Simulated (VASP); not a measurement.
# HC12 (a cell with a defect) in VASP: a series of runs, part 2 of 2

VASP 6.6.1.

## Step 3: Single point, PBE

INCAR

```
  PREC = Accurate
  ENCUT = 520
  EDIFF = 1E-7
  ISMEAR = 0
  SIGMA = 0.05
  LREAL = F
  LASPH = T
  NELM = 60
  ALGO = Normal
  ISIF = 2
  LWAVE = F
  LCHARG = T
  GGA = PE
  LELF = T
  LVHAR = T
  NBANDS = 36
  NELECT = 48.0
```

KPOINTS

```
Automatic mesh
0
Gamma
  6 6 6
```

POSCAR

```
HC12
1.0
   -3.5715485858     -1.7857742929     -1.7857742929
   -1.7857742929     -3.5715485858      1.7857742929
   -3.5715485858      1.7857742929      1.7857742929
C H
12 1
Direct
    0.9166666667      0.6666666667      0.2500000000
    0.5833333333      0.3333333333      0.2500000000
    0.2500000000      0.0000000000      0.2500000000
    0.0833333333      0.3333333333      0.7500000000
    0.7500000000      0.0000000000      0.7500000000
    0.4166666667      0.6666666667      0.7500000000
    0.5416666667      0.6666666667      0.3750000000
    0.2083333333      0.3333333333      0.3750000000
    0.8750000000      0.0000000000      0.3750000000
    0.7083333333      0.3333333333      0.8750000000
    0.3750000000      0.0000000000      0.8750000000
    0.0416666667      0.6666666667      0.8750000000
    0.5000000000      0.6250000000     -0.1250000000
```

Potentials or basis: VASP PAW PBE potentials, release 64 (C, H).

On the command line:

```bash
$ cat potpaw_PBE.64/C/POTCAR potpaw_PBE.64/H/POTCAR > POTCAR
$ mpirun -np 1 vasp_std > vasp.out
```

OUTCAR:

```text
PREC = Accurate
   ENCUT = 520
   EDIFF = 1E-7
   ISMEAR = 0
   LREAL = F
   LASPH = T
   NELM = 60
   ISIF = 2
   GGA = PE
   NELECT = 48.0

 ion  position               nearest neighbor table
   1  0.917  0.667  0.250-   9 1.55   7 1.55  12 1.55   8 1.55
   2  0.583  0.333  0.250-   8 1.55  10 1.55   9 1.55   7 1.55
   3  0.250  0.000  0.250-   8 1.55   9 1.55  11 1.55   7 1.55
   4  0.083  0.333  0.750-   8 1.55  10 1.55  11 1.55  12 1.55
   5  0.750  0.000  0.750-  10 1.55   9 1.55  11 1.55  12 1.55
   6  0.417  0.667  0.750-  13 0.71  11 1.55  12 1.55   7 1.55  10 1.55
   7  0.542  0.667  0.375-   1 1.55   6 1.55   3 1.55   2 1.55
   8  0.208  0.333  0.375-   3 1.55   2 1.55   4 1.55   1 1.55
   9  0.875  0.000  0.375-   1 1.55   3 1.55   5 1.55   2 1.55
  10  0.708  0.333  0.875-  13 1.14   5 1.55   2 1.55   4 1.55   6 1.55
  11  0.375  0.000  0.875-  13 1.45   6 1.55   3 1.55   5 1.55   4 1.55
  12  0.042  0.667  0.875-   1 1.55   6 1.55   5 1.55   4 1.55
  13  0.500  0.625  0.875-   6 0.71  10 1.14  11 1.45

 -----------------------------------------------------------------------------
|                                                                             |
|           W    W    AA    RRRRR   N    N  II  N    N   GGGG   !!!           |
|           W    W   A  A   R    R  NN   N  II  NN   N  G    G  !!!           |
|           W    W  A    A  R    R  N N  N  II  N N  N  G       !!!           |
|           W WW W  AAAAAA  RRRRR   N  N N  II  N  N N  G  GGG   !            |
|           WW  WW  A    A  R   R   N   NN  II  N   NN  G    G                |
|           W    W  A    A  R    R  N    N  II  N    N   GGGG   !!!           |
|                                                                             |
|     The distance between some ions is very small. Please check the          |
|     nearest-neighbor list in the OUTCAR file.                               |
|     I HOPE YOU KNOW WHAT YOU ARE DOING!                                     |
|                                                                             |
 -----------------------------------------------------------------------------

  LATTYP: Found a base centered monoclinic cell.
 ALAT       =     4.3742358134
 B/A-ratio  =     1.7320508076
 C/A-ratio  =     1.0000000000
 COS(beta)  =    -0.3333333333

  Lattice vectors:

 A1 = (   1.7857742929,  -1.7857742929,   3.5715485858)
 A2 = (   1.7857742929,   3.5715485858,  -1.7857742929)
 A3 = (  -3.5715485858,   1.7857742929,   1.7857742929)

Analysis of symmetry for initial positions (statically):
=====================================================================
 Subroutine PRICEL returns:
 Original cell was already a primitive cell.

 Routine SETGRP: Setting up the symmetry group for a
 base centered monoclinic supercell.

 Subroutine GETGRP returns: Found  1 space group operations
 (whereof  1 operations were pure point group operations)
 out of a pool of  4 trial point group operations.

The static configuration has the point symmetry C_1 .

Analysis of symmetry for dynamics (positions and initial velocities):
=====================================================================
 Subroutine PRICEL returns:
 Original cell was already a primitive cell.

 Routine SETGRP: Setting up the symmetry group for a
 base centered monoclinic supercell.

 Subroutine GETGRP returns: Found  1 space group operations
 (whereof  1 operations were pure point group operations)
[... 116 lines left out ...]
   ISTART =      0    job   : 0-new  1-cont  2-samecut
   ICHARG =      2    charge: 1-file 2-atom 10-const
   ISPIN  =      1    spin polarized calculation?
   LNONCOLLINEAR =      F non collinear calculations
   LSORBIT =      F    spin-orbit coupling
   LASPH  =      T    aspherical Exc in radial PAW
   ENCUT  =  520.0 eV  38.22 Ry    6.18 a.u.   8.13  8.13  8.13*2*pi/ulx,y,z
   NELM   =     60;   NELMIN=  2; NELMDL= -5     # of ELM steps
   EDIFF  = 0.1E-06   stopping-criterion for ELM
   LREAL  =      F    real-space projection
   EDIFFG = 0.1E-05   stopping-criterion for IOM
   NSW    =      0    number of steps for IOM
   IBRION =     -1    ionic relax: 0-MD 1-quasi-New 2-CG
   NFREE  =      0    steps in history (QN), initial steepest desc. (CG)
   ISIF   =      2    stress and relaxation
   ISYM   =      2    0-nonsym 1-usesym 2-fastsym
   POTIM  = 0.5000    time-step for ionic-motion
   TEBEG  =    0.0;   TEEND  =   0.0 temperature during run
   PSTRESS=    0.0 pullay stress
   NELECT =      48.0000    total number of electrons
   NUPDOWN=      -1.0000    fix difference up-down
   EMIN   =  10.00;   EMAX   =-10.00  energy-range for DOS
   EFERMI =   0.00;   METHOD = LEGACY
   ISMEAR =     0;   SIGMA  =   0.05  broadening in eV -4-tet -1-fermi 0-gaus
   EFERMI_NEDOS =   21; number of points for ismear=-14 and -15
   IALGO  =     38    algorithm
   IMIX   =      4    mixing-type and parameters
     AMIX     =   0.40;   BMIX     =  1.00
     AMIX_MAG =   1.60;   BMIX_MAG =  1.00
  volume/ion in A,a.u.               =       5.26        35.47
  Fermi-wavevector in a.u.,A,eV,Ry     =   1.455241  2.750007 28.813417  2.117726
  Thomas-Fermi vector in A             =   2.572298
   LORBIT       =      0    0 simple, 1 ext, 2 COOP (PROOUT), +10 PAW based schemes
   GGA     = PE    functional components
   LHFCALC =     F    Hartree Fock is set to
   AEXX    =    0.0000 exact exchange contribution
   IVDW    =     0    specifies the selected vdW correction
   LEPSILON=     F    determine dielectric tensor
   LRPA    =     F    only Hartree local field effects (RPA)
 non-spin polarized calculation
 Gauss-broadening in eV      SIGMA  =   0.05
  energy-cutoff  :      520.00
  volume of cell :       68.34
 maximum number of plane-waves:      1862
 NGX is ok and might be reduce to    36

 number of electron      48.0000004 magnetization

 Free energy of the ion-electron system (eV)
  ---------------------------------------------------
  ext. energy  EPLUGINS =         0.00000000
  ---------------------------------------------------
  free energy    TOTEN  =      -111.93273667 eV

  energy without entropy =     -111.93273667  energy(sigma->0) =     -111.93273667

 E-fermi :  10.0442     XC(G=0): -13.1969

 val. band max:        9.8090961788   @ k =   0.0000   0.0000   0.0000
 cond. band min:      13.0061751382   @ k =   0.3333  -0.3333   0.3333
 fundamental gap:      3.1970789594
 Fermi energy:        10.0441644357

 k-point     1 :       0.0000    0.0000    0.0000
  band No.  band energies     occupation
      1     -13.2034      2.00000
      2      -8.7257      2.00000
      3      -5.2714      2.00000
      4      -4.6472      2.00000
      5      -4.0805      2.00000
      6      -3.9045      2.00000
[... 925 lines left out ...]
     35      18.8799      0.00000
     36      19.7631      0.00000

 [... further k-points ...]

------------------------ aborting loop because EDIFF is reached ----------------------------------------

  FORCE on cell =-STRESS in cart. coord.  units (eV):
  Direction    XX          YY          ZZ          XY          YZ          ZX
  --------------------------------------------------------------------------------------
  -------------------------------------------------------------------------------------
  Total       18.1790940     -4.7635341     -7.3563913    -10.0826007     -3.5660019      1.0515640
  in kB      426.2082685   -111.6809025   -172.4703560   -236.3862460    -83.6047978     24.6538842
  external PRESSURE =      47.3523367 kB  Pullay stress =       0.0000000 kB

 VOLUME and BASIS-vectors are now :
 -----------------------------------------------------------------------------
  energy-cutoff  :      520.00
  volume of cell :       68.34
      direct lattice vectors                 reciprocal lattice vectors
    -3.571548586 -1.785774293 -1.785774293    -0.139995296 -0.046665099 -0.233325493
    -1.785774293 -3.571548586  1.785774293     0.000000000 -0.186660394  0.186660394
    -3.571548586  1.785774293  1.785774293    -0.139995296  0.139995296  0.139995296

 POSITION                                       TOTAL-FORCE (eV/Angst)
 -----------------------------------------------------------------------------------
     -5.35732     -3.57155     -0.00000        -0.241803      0.117749      0.134826
     -3.57155     -1.78577     -0.00000        -0.343775      0.532168      0.555151
     -1.78577      0.00000      0.00000        -0.264137      0.448576      0.440241
     -3.57155      0.00000      1.78577         0.533288     -0.499763     -0.318271
     -5.35732      0.00000      0.00000         0.852377     -0.488174     -0.168473
     -5.35732     -1.78577      1.78577        46.682999    -15.439688      1.159309
     -4.46444     -2.67866      0.89289        -0.316070     -0.435170     -0.747734
     -2.67866     -0.89289      0.89289         0.290400     -0.157890     -0.183659
     -4.46444     -0.89289     -0.89289         0.234691     -0.246663     -0.267103
     -6.25021     -0.89289      0.89289        -2.446248      4.308986     -4.869469
     -4.46444      0.89289      0.89289        -0.948562     -1.753861      2.027588
     -4.46444     -0.89289      2.67866        -0.447912      0.430986      0.435203
     -6.02699     -1.56255      1.78577       -43.585246     13.182744      1.802391
 -----------------------------------------------------------------------------------
    total drift:                                0.000085     -0.000031     -0.000048

  FREE ENERGIE OF THE ION-ELECTRON SYSTEM (eV)
  ---------------------------------------------------
  free  energy   TOTEN  =      -111.9327366681 eV

  energy  without entropy=     -111.9327366681  energy(sigma->0) =     -111.93273667
```

Wall time 6.2 min (1 thread of Intel Xeon 8481C, shared host); peak memory 0.32 GiB.

Results:

```
Free energy   : -111.9327 eV
Largest force : 49.184 eV/Å
```

Forces on the atoms (eV/Å):
```
C    -0.242   0.118   0.135
C    -0.344   0.532   0.555
C    -0.264   0.449   0.440
C     0.533  -0.500  -0.318
C     0.852  -0.488  -0.168
C    46.683 -15.440   1.159
C    -0.316  -0.435  -0.748
C     0.290  -0.158  -0.184
C     0.235  -0.247  -0.267
C    -2.446   4.309  -4.869
C    -0.949  -1.754   2.028
C    -0.448   0.431   0.435
H   -43.585  13.183   1.802
```

Levels at points of the mesh, in eV from the Fermi level:
```
           k point  band 21  band 22  band 23  band 24  band 25  band 26  band 27  band 28
(0.00, 0.00, 0.00)    -3.28    -0.72    -0.36    -0.24     3.84     5.05     5.12     5.99
(0.50, 0.00, 0.00)    -4.61    -4.31    -2.71    -2.10     4.13     5.59     6.24     6.52
(0.50, 0.50, 0.00)    -4.53    -4.35    -3.01    -2.07     4.24     5.77     6.23     6.63
(0.00, 0.50, 0.00)    -3.29    -3.10    -1.69    -1.59     2.98     4.55     6.18     7.07
(0.00, 0.00, 0.50)    -3.01    -2.65    -1.60    -1.60     4.85     6.16     6.55     6.92
(0.50, 0.00, 0.50)    -3.93    -3.60    -3.16    -3.03     3.98     4.45     4.86     5.64
(0.50, 0.50, 0.50)    -4.00    -3.58    -3.13    -3.03     4.04     4.31     4.88     5.81
(0.00, 0.50, 0.50)    -4.68    -4.36    -4.00    -3.95     3.41     5.48     5.92     6.07
```

Caveat: the cell carries a net charge on a neutralising background, which shifts energy and pressure; the cell is charged against a uniform background, so pressure and absolute levels hang on convention; atoms lie so close that the PAW spheres overlap strongly, which falsifies energies and pressures.

## Step 4: Single point, PBE

INCAR

```
SYSTEM = HC12
PREC = Accurate ; ENCUT = 520
EDIFF = 1E-6 ; ISMEAR = 0
SIGMA = 0.05 ; LREAL = .FALSE.
LASPH = .TRUE. ; NELM = 100
ALGO = Normal ; ISIF = 2
LWAVE = .FALSE. ; LCHARG = .TRUE.
GGA = PE ; LELF = .TRUE.
LVHAR = .TRUE. ; NBANDS = 36
NELECT = 48.0
```

KPOINTS

```
Automatic mesh
0
G
  6 6 6
  0 0 0
```

POSCAR: that of step 3 with these lines changed.

```diff
@@ -20,2 +20,2 @@
     0.0416666667      0.6666666667      0.8750000000
-    0.5000000000      0.6250000000     -0.1250000000
+    0.5416666667      0.5416666667      0.0000000000
```

On the command line:

```bash
$ cat potpaw_PBE.64/C/POTCAR potpaw_PBE.64/H/POTCAR > POTCAR
$ mpirun -np 1 vasp_std > vasp.out
```

Wall time 5.8 min (1 thread of Intel Xeon 8481C, shared host); peak memory 0.32 GiB.

The run converged. Its results:

| Item | Value |
| --- | --- |
| Free energy | -117.7515 eV |
| Largest force | 11.933 eV/Å |

Forces on the atoms (eV/Å):
```
C    -0.081   0.092   0.153
C    -2.273   3.127   1.292
C    -0.221   0.061   0.506
C    -0.210  -0.374  -0.371
C     0.675   0.215   0.278
C     3.176  -2.159   1.045
C    -0.854  -0.161  -0.083
C     0.428   0.062   0.008
C    -0.068  -0.374  -0.355
C     1.951   1.923 -11.614
C    -0.155  -0.501   0.458
C    -0.229   0.141   0.147
H    -2.141  -2.052   8.538
```

Levels at points of the mesh, in eV from the Fermi level:
```
           k point  band 21  band 22  band 23  band 24  band 25  band 26  band 27  band 28
(0.00, 0.00, 0.00)    -3.15    -0.55    -0.50    -0.32     4.01     5.04     5.10     5.73
(0.50, 0.00, 0.00)    -4.66    -4.33    -2.80    -2.15     4.39     5.34     5.95     6.58
(0.50, 0.50, 0.00)    -4.68    -4.35    -2.84    -2.17     5.14     5.49     5.97     6.40
(0.00, 0.50, 0.00)    -3.30    -3.18    -1.97    -1.56     3.82     4.27     5.98     7.02
(0.00, 0.00, 0.50)    -2.80    -2.26    -1.94    -1.88     4.26     6.27     6.82     6.96
(0.50, 0.00, 0.50)    -3.83    -3.76    -3.17    -3.08     3.53     4.23     4.97     5.68
(0.50, 0.50, 0.50)    -3.92    -3.77    -3.18    -3.07     3.15     4.40     5.34     5.77
(0.00, 0.50, 0.50)    -4.50    -4.37    -4.15    -4.06     3.77     5.45     5.68     5.90
```

Caveat: the cell carries a net charge on a neutralising background, which shifts energy and pressure; the cell is charged against a uniform background, so pressure and absolute levels hang on convention.
